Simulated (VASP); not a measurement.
# Si31C35 (a cell with a defect) in VASP: single point with LDA

Aim: the single point of Si31C35 (a cell with a defect) with LDA.

Everything below comes from runs of VASP 6.6.1. Logs are shortened: lines on timing, memory, paths and dates and some standing lists are left out, and cuts for length are marked.

## 1. The cell of the first run

The cell holds a defect, 66 atoms: a = 8.658 Å, b = 8.658 Å, c = 8.658 Å, α = 90.00°, β = 90.00°, γ = 90.00°.

## 2. Single point, LDA

INCAR

```
PREC = Accurate ; ENCUT = 520
EDIFF = 1E-7 ; ISMEAR = 0
SIGMA = 0.01 ; LREAL = Auto
LASPH = True ; NELM = 100
ALGO = Normal ; ISIF = 2
LWAVE = False ; LCHARG = False
GGA = CA ; NBANDS = 171
```

KPOINTS

```
regular mesh
0
Gamma
  2 2 2
```

POSCAR

```
Si31C35
1.0
    8.6580396842      0.0000000000      0.0000000000
    0.0000000000      8.6580396842      0.0000000000
    0.0000000000      0.0000000000      8.6580396842
C Si
35 31
Direct
    0.0000000000      0.0000000000      0.0000000000
    0.1253124331      0.1715418774      0.1253124331
    0.1229083395      0.1228479382      0.6296315489
    0.1304281245      0.6144857145      0.1304281245
    0.1268139787      0.6234657844      0.6166119597
    0.6296315489      0.1228479382      0.1229083395
    0.6279429819      0.1243243584      0.6279429819
    0.6166119597      0.6234657844      0.1268139787
    0.6241639512      0.6260940447      0.6241639512
    0.1268139787      0.3765342156      0.3833880403
    0.1304281245      0.3855142855      0.8695718755
    0.1229083395      0.8771520618      0.3703684511
    0.1253124331      0.8284581226      0.8746875669
    0.6241639512      0.3739059553      0.3758360488
    0.6166119597      0.3765342156      0.8731860213
    0.6279429819      0.8756756416      0.3720570181
    0.6296315489      0.8771520618      0.8770916605
    0.3720570181      0.1243243584      0.3720570181
    0.3703684511      0.1228479382      0.8770916605
    0.3758360488      0.6260940447      0.3758360488
    0.3833880403      0.6234657844      0.8731860213
    0.8770916605      0.1228479382      0.3703684511
    0.8746875669      0.1715418774      0.8746875669
    0.8731860213      0.6234657844      0.3833880403
    0.8695718755      0.6144857145      0.8695718755
    0.3833880403      0.3765342156      0.1268139787
    0.3758360488      0.3739059553      0.6241639512
    0.3703684511      0.8771520618      0.1229083395
    0.3720570181      0.8756756416      0.6279429819
    0.8695718755      0.3855142855      0.1304281245
    0.8731860213      0.3765342156      0.6166119597
    0.8746875669      0.8284581226      0.1253124331
    0.8770916605      0.8771520618      0.6296315489
    0.0000000000     -0.1425149318      0.0000000000
    0.0000000000      0.1425149318      0.0000000000
    0.0000000000      0.0000000000      0.5000000000
    0.0000000000      0.5000000000      0.0000000000
    0.0000000000      0.5000000000      0.5000000000
    0.5000000000      0.0000000000      0.0000000000
    0.5000000000      0.0000000000      0.5000000000
    0.5000000000      0.5000000000      0.0000000000
    0.5000000000      0.5000000000      0.5000000000
   -0.0040614875      0.2657481003      0.2589517677
    0.0040614875      0.2657481003      0.7410482323
    0.0040614875      0.7342518997      0.2589517677
   -0.0040614875      0.7342518997      0.7410482323
    0.5027765098      0.2475143051      0.2502100977
    0.4972234902      0.2475143051      0.7497899023
    0.4972234902      0.7524856949      0.2502100977
    0.5027765098      0.7524856949      0.7497899023
    0.2404932741      0.0066854200      0.2404932741
    0.2404932741     -0.0066854200      0.7595067259
    0.2545785702      0.4942103462      0.2545785702
    0.2545785702      0.5057896538      0.7454214298
    0.7595067259     -0.0066854200      0.2404932741
    0.7595067259      0.0066854200      0.7595067259
    0.7454214298      0.5057896538      0.2545785702
    0.7454214298      0.4942103462      0.7454214298
    0.2589517677      0.2657481003     -0.0040614875
    0.2502100977      0.2475143051      0.5027765098
    0.2589517677      0.7342518997      0.0040614875
    0.2502100977      0.7524856949      0.4972234902
    0.7410482323      0.2657481003      0.0040614875
    0.7497899023      0.2475143051      0.4972234902
    0.7410482323      0.7342518997     -0.0040614875
    0.7497899023      0.7524856949      0.5027765098
```

Potentials or basis: VASP PAW LDA potentials, release 64 (C, Si).

Launch:

```
$ cat potpaw_LDA.64/C/POTCAR potpaw_LDA.64/Si/POTCAR > POTCAR
$ mpirun -np 1 vasp_std > vasp.out
```

OUTCAR:

```text
PREC = Accurate
   ENCUT = 520
   EDIFF = 1E-7
   ISMEAR = 0
   LREAL = Auto
   LASPH = True
   NELM = 100
   ISIF = 2
   GGA = CA

 ion  position               nearest neighbor table
   1  0.000  0.000  0.000-  34 1.23  35 1.23
   2  0.125  0.172  0.125-  35 1.55  43 1.81  59 1.81  51 2.01
   3  0.123  0.123  0.630-  44 1.88  36 1.88  52 1.89  60 1.89
   4  0.130  0.614  0.130-  53 1.84  45 1.87  61 1.87  37 1.88
   5  0.127  0.623  0.617-  46 1.83  38 1.84  62 1.86  54 1.87
   6  0.630  0.123  0.123-  63 1.88  39 1.88  55 1.89  47 1.89
   7  0.628  0.124  0.628-  48 1.88  64 1.88  40 1.90  56 1.91
[... 24 lines left out ...]
  32  0.875  0.828  0.125-  34 1.55  45 1.81  65 1.81  55 2.01
  33  0.877  0.877  0.630-  46 1.88  36 1.88  56 1.89  66 1.89
  34  0.000  0.857  0.000-   1 1.23  13 1.55  32 1.55  61 2.48  65 2.48  45 2.48  46 2.48
  35  0.000  0.143  0.000-   1 1.23   2 1.55  23 1.55  59 2.48  63 2.48  43 2.48  44 2.48
  36  0.000  0.000  0.500-   3 1.88  12 1.88  22 1.88  33 1.88  60 3.05  62 3.05  64 3.05  66 3.05
                            51 3.06  52 3.06  55 3.06  56 3.06  43 3.11  44 3.11  45 3.11  46 3.11
  37  0.000  0.500  0.000-   4 1.88  11 1.88  25 1.88  30 1.88  43 3.02  44 3.02  45 3.02  46 3.02
                            59 3.02  61 3.02  63 3.02  65 3.02  53 3.12  54 3.12  57 3.12  58 3.12
  38  0.000  0.500  0.500-   5 1.84  10 1.84  24 1.84  31 1.84  43 2.91  44 2.91  45 2.91  46 2.91
                            53 3.06  54 3.06  57 3.06  58 3.06  60 3.08  62 3.08  64 3.08  66 3.08
  39  0.500  0.000  0.000-   6 1.88  17 1.88  19 1.88  28 1.88  47 3.05  48 3.05  49 3.05  50 3.05
                            51 3.06  52 3.06  55 3.06  56 3.06  59 3.11  61 3.11  63 3.11  65 3.11
  40  0.500  0.000  0.500-   7 1.90  16 1.90  18 1.90  29 1.90  47 3.04  48 3.04  49 3.04  50 3.04
                            60 3.04  62 3.04  64 3.04  66 3.04
  41  0.500  0.500  0.000-   8 1.84  15 1.84  21 1.84  26 1.84  59 2.91  61 2.91  63 2.91  65 2.91
                            53 3.06  54 3.06  57 3.06  58 3.06  47 3.08  48 3.08  49 3.08  50 3.08
  42  0.500  0.500  0.500-   9 1.87  14 1.87  20 1.87  27 1.87  53 3.01  54 3.01  57 3.01  58 3.01
                            47 3.08  48 3.08  49 3.08  50 3.08  60 3.08  62 3.08  64 3.08  66 3.08
  43  0.996  0.266  0.259-   2 1.81  10 1.83  30 1.87  22 1.88  35 2.48  38 2.91  64 2.97  53 2.99
                            57 3.00  37 3.02  60 3.05  51 3.09  36 3.11  63 3.12  55 3.13
  44  0.004  0.266  0.741-  23 1.81  31 1.83  11 1.87   3 1.88  35 2.48  38 2.91  60 2.97  58 2.99
                            54 3.00  37 3.02  64 3.05  56 3.09  36 3.11  59 3.12  52 3.13
  45  0.004  0.734  0.259-  32 1.81  24 1.83   4 1.87  12 1.88  34 2.48  38 2.91  62 2.97  57 2.99
                            53 3.00  37 3.02  66 3.05  55 3.09  36 3.11  61 3.12  51 3.13
  46  0.996  0.734  0.741-  13 1.81   5 1.83  25 1.87  33 1.88  34 2.48  38 2.91  66 2.97  54 2.99
                            58 3.00  37 3.02  62 3.05  52 3.09  36 3.11  65 3.12  56 3.13
  47  0.503  0.248  0.250-  26 1.86  14 1.87  18 1.88   6 1.89  63 2.97  64 3.02  53 3.03  40 3.04
                            39 3.05  59 3.05  57 3.07  42 3.08  41 3.08  51 3.08  60 3.09  55 3.13
  48  0.497  0.248  0.750-  15 1.86  27 1.87   7 1.88  19 1.89  59 2.97  60 3.02  58 3.03  40 3.04
                            39 3.05  63 3.05  54 3.07  42 3.08  41 3.08  56 3.08  64 3.09  52 3.13
  49  0.497  0.752  0.250-   8 1.86  20 1.87  16 1.88  28 1.89  61 2.97  62 3.02  57 3.03  40 3.04
[... 21 lines left out ...]
  60  0.250  0.248  0.503-  10 1.86  27 1.87  18 1.88   3 1.89  44 2.97  48 3.02  53 3.03  40 3.04
                            36 3.05  43 3.05  54 3.07  42 3.08  38 3.08  51 3.08  47 3.09  52 3.13
  61  0.259  0.734  0.004-  13 1.81  21 1.83   4 1.87  28 1.88  34 2.48  41 2.91  49 2.97  54 2.99
                            53 3.00  37 3.02  50 3.05  52 3.09  39 3.11  45 3.12  51 3.13
  62  0.250  0.752  0.497-   5 1.86  20 1.87  29 1.88  12 1.89  45 2.97  49 3.02  54 3.03  40 3.04
                            36 3.05  46 3.05  53 3.07  42 3.08  38 3.08  52 3.08  50 3.09  51 3.13
  63  0.741  0.266  0.004-  23 1.81  15 1.83  30 1.87   6 1.88  35 2.48  41 2.91  47 2.97  58 2.99
                            57 3.00  37 3.02  48 3.05  56 3.09  39 3.11  43 3.12  55 3.13
  64  0.750  0.248  0.497-  31 1.86  14 1.87   7 1.88  22 1.89  43 2.97  47 3.02  58 3.03  40 3.04
                            36 3.05  44 3.05  57 3.07  42 3.08  38 3.08  56 3.08  48 3.09  55 3.13
  65  0.741  0.734  0.996-  32 1.81   8 1.83  25 1.87  17 1.88  34 2.48  41 2.91  50 2.97  57 2.99
                            58 3.00  37 3.02  49 3.05  55 3.09  39 3.11  46 3.12  56 3.13
  66  0.750  0.752  0.503-  24 1.86   9 1.87  16 1.88  33 1.89  46 2.97  50 3.02  57 3.03  40 3.04
                            36 3.05  45 3.05  58 3.07  42 3.08  38 3.08  55 3.08  49 3.09  56 3.13

  LATTYP: Found a simple cubic cell.
 ALAT       =     8.6580396842

  Lattice vectors:

 A1 = (   8.6580396842,   0.0000000000,   0.0000000000)
 A2 = (   0.0000000000,   8.6580396842,   0.0000000000)
 A3 = (   0.0000000000,   0.0000000000,   8.6580396842)

Analysis of symmetry for initial positions (statically):
=====================================================================
 Subroutine PRICEL returns:
 Original cell was already a primitive cell.

 Routine SETGRP: Setting up the symmetry group for a
 simple cubic supercell.

 Subroutine GETGRP returns: Found  8 space group operations
[... 215 lines left out ...]
   NGXF,Y,Z  is equivalent  to a cutoff of  24.58, 24.58, 24.58 a.u.
 SYSTEM =  unknown system
   PREC   = accura    normal or accurate (medium, high low for compatibility)
   ISTART =      0    job   : 0-new  1-cont  2-samecut
   ICHARG =      2    charge: 1-file 2-atom 10-const
   ISPIN  =      1    spin polarized calculation?
   LNONCOLLINEAR =      F non collinear calculations
   LSORBIT =      F    spin-orbit coupling
   LASPH  =      T    aspherical Exc in radial PAW
   ENCUT  =  520.0 eV  38.22 Ry    6.18 a.u.  16.10 16.10 16.10*2*pi/ulx,y,z
   NELM   =    100;   NELMIN=  2; NELMDL= -5     # of ELM steps
   EDIFF  = 0.1E-06   stopping-criterion for ELM
   LREAL  =      T    real-space projection
   EDIFFG = 0.1E-05   stopping-criterion for IOM
   NSW    =      0    number of steps for IOM
   IBRION =     -1    ionic relax: 0-MD 1-quasi-New 2-CG
   NFREE  =      0    steps in history (QN), initial steepest desc. (CG)
   ISIF   =      2    stress and relaxation
   ISYM   =      2    0-nonsym 1-usesym 2-fastsym
   POTIM  = 0.5000    time-step for ionic-motion
   TEBEG  =    0.0;   TEEND  =   0.0 temperature during run
   PSTRESS=    0.0 pullay stress
   NELECT =     264.0000    total number of electrons
   NUPDOWN=      -1.0000    fix difference up-down
   EMIN   =  10.00;   EMAX   =-10.00  energy-range for DOS
   EFERMI =   0.00;   METHOD = LEGACY
   ISMEAR =     0;   SIGMA  =   0.01  broadening in eV -4-tet -1-fermi 0-gaus
   EFERMI_NEDOS =   21; number of points for ismear=-14 and -15
   IALGO  =     38    algorithm
   IMIX   =      4    mixing-type and parameters
     AMIX     =   0.40;   BMIX     =  1.00
     AMIX_MAG =   1.60;   BMIX_MAG =  1.00
  volume/ion in A,a.u.               =       9.83        66.36
  Fermi-wavevector in a.u.,A,eV,Ry     =   1.212988  2.292215 20.018800  1.471340
  Thomas-Fermi vector in A             =   2.348455
   LORBIT       =      0    0 simple, 1 ext, 2 COOP (PROOUT), +10 PAW based schemes
   GGA     = CA    functional components
   LHFCALC =     F    Hartree Fock is set to
   AEXX    =    0.0000 exact exchange contribution
   IVDW    =     0    specifies the selected vdW correction
   LEPSILON=     F    determine dielectric tensor
   LRPA    =     F    only Hartree local field effects (RPA)
 non-spin polarized calculation
 Gauss-broadening in eV      SIGMA  =   0.01
  energy-cutoff  :      520.00
  volume of cell :      649.02
 maximum number of plane-waves:     17592
   NGX = 33   NGY = 33   NGZ = 33

 number of electron     264.0000015 magnetization

 Free energy of the ion-electron system (eV)
  ---------------------------------------------------
  ext. energy  EPLUGINS =         0.00000000
  ---------------------------------------------------
  free energy    TOTEN  =      -544.08073563 eV

  energy without entropy =     -544.08073563  energy(sigma->0) =     -544.08073563

 E-fermi :   8.8341     XC(G=0): -11.7200

 val. band max:        8.7138276038   @ k =   0.5000   0.5000   0.0000
 cond. band min:       9.7589944957   @ k =   0.0000   0.0000   0.0000
 fundamental gap:      1.0451668919
 Fermi energy:         8.8340929196

 k-point     1 :       0.0000    0.0000    0.0000
  band No.  band energies     occupation
      1      -8.9618      2.00000
      2      -7.2614      2.00000
      3      -6.9663      2.00000
      4      -5.6703      2.00000
      5      -5.6703      2.00000
      6      -5.6628      2.00000
[... 871 lines left out ...]
    143      11.8623      0.00000
    144      11.8723      0.00000
 [bands above 144 left out]

------------------------ aborting loop because EDIFF is reached ----------------------------------------

  FORCE on cell =-STRESS in cart. coord.  units (eV):
  Direction    XX          YY          ZZ          XY          YZ          ZX
  --------------------------------------------------------------------------------------
  -------------------------------------------------------------------------------------
  Total        9.2483902     45.0869954      9.2483902      0.0000000      0.0000000      0.0000000
  in kB       22.8306360    111.3020495     22.8306360      0.0000000      0.0000000      0.0000000
  external PRESSURE =      52.3211071 kB  Pullay stress =       0.0000000 kB

 VOLUME and BASIS-vectors are now :
 -----------------------------------------------------------------------------
  energy-cutoff  :      520.00
  volume of cell :      649.02
      direct lattice vectors                 reciprocal lattice vectors
     8.658039684  0.000000000  0.000000000     0.115499586  0.000000000  0.000000000
     0.000000000  8.658039684  0.000000000     0.000000000  0.115499586  0.000000000
     0.000000000  0.000000000  8.658039684     0.000000000  0.000000000  0.115499586

 POSITION                                       TOTAL-FORCE (eV/Angst)
 -----------------------------------------------------------------------------------
      0.00000      0.00000      0.00000        -0.000000      0.000000     -0.000000
      1.08496      1.48522      1.08496         0.035027     -0.008519      0.035027
      1.06415      1.06362      5.45137        -0.006424      0.001459      0.007919
      1.12925      5.32024      1.12925        -0.003592      0.000772     -0.003592
      1.09796      5.39799      5.33865         0.000619     -0.003264     -0.000944
      5.45137      1.06362      1.06415         0.007919      0.001459     -0.006424
[... 58 lines left out ...]
      6.41603      6.35718      8.62288        -0.006130      0.002086      0.001783
      6.49171      6.51505      4.35306        -0.001679     -0.002146     -0.002078
 -----------------------------------------------------------------------------------
    total drift:                                0.000002      0.000001      0.000000

  FREE ENERGIE OF THE ION-ELECTRON SYSTEM (eV)
  ---------------------------------------------------
  free  energy   TOTEN  =      -544.0807356298 eV

  energy  without entropy=     -544.0807356298  energy(sigma->0) =     -544.08073563
```

Wall time 25 min (1 thread of Oxide Virtual Turin-like, shared host); peak memory 0.66 GiB.

What came out:

| Quantity | Value |
| --- | --- |
| Free energy | -544.0807 eV |
| Pressure | 5.2 GPa |
| Largest force | 0.050 eV/Å |
| Band gap on the k mesh | 1.05 eV |

Forces on the atoms (eV/Å):
```
C    0.000  0.000  0.000
C    0.035 -0.009  0.035
C   -0.006  0.001  0.008
C   -0.004  0.001 -0.004
C    0.001 -0.003 -0.001
C    0.008  0.001 -0.006
C    0.003 -0.001  0.003
C   -0.001 -0.003  0.001
C   -0.001  0.002 -0.001
C    0.001  0.003  0.001
C   -0.004 -0.001  0.004
C   -0.006 -0.001 -0.008
C    0.035  0.009 -0.035
C   -0.001 -0.002  0.001
C   -0.001  0.003 -0.001
C    0.003  0.001 -0.003
C    0.008 -0.001  0.006
C   -0.003 -0.001 -0.003
C   -0.008  0.001  0.006
C    0.001  0.002  0.001
C    0.001 -0.003 -0.001
C    0.006  0.001 -0.008
C   -0.035 -0.009 -0.035
C   -0.001 -0.003  0.001
C    0.004  0.001  0.004
C    0.001  0.003  0.001
C    0.001 -0.002 -0.001
C   -0.008 -0.001 -0.006
C   -0.003  0.001  0.003
C    0.004 -0.001 -0.004
C   -0.001  0.003 -0.001
C   -0.035  0.009  0.035
C    0.006 -0.001  0.008
C    0.000 -0.021  0.000
C    0.000  0.021  0.000
Si   0.000  0.000  0.000
Si   0.000  0.000  0.000
Si   0.000  0.000  0.000
Si   0.000  0.000  0.000
Si   0.000  0.000  0.000
Si   0.000  0.000  0.000
Si   0.000  0.000  0.000
Si   0.002 -0.002  0.006
Si  -0.002 -0.002 -0.006
Si  -0.002  0.002  0.006
Si   0.002  0.002 -0.006
Si  -0.002  0.002  0.002
Si   0.002  0.002 -0.002
Si   0.002 -0.002  0.002
Si  -0.002 -0.002 -0.002
Si  -0.002  0.007 -0.002
Si  -0.002 -0.007  0.002
Si   0.002 -0.003  0.002
Si   0.002  0.003 -0.002
Si   0.002 -0.007 -0.002
Si   0.002  0.007  0.002
Si  -0.002  0.003  0.002
Si  -0.002 -0.003 -0.002
Si   0.006 -0.002  0.002
Si   0.002  0.002 -0.002
Si   0.006  0.002 -0.002
Si   0.002 -0.002  0.002
Si  -0.006 -0.002 -0.002
Si  -0.002  0.002  0.002
Si  -0.006  0.002  0.002
Si  -0.002 -0.002 -0.002
```
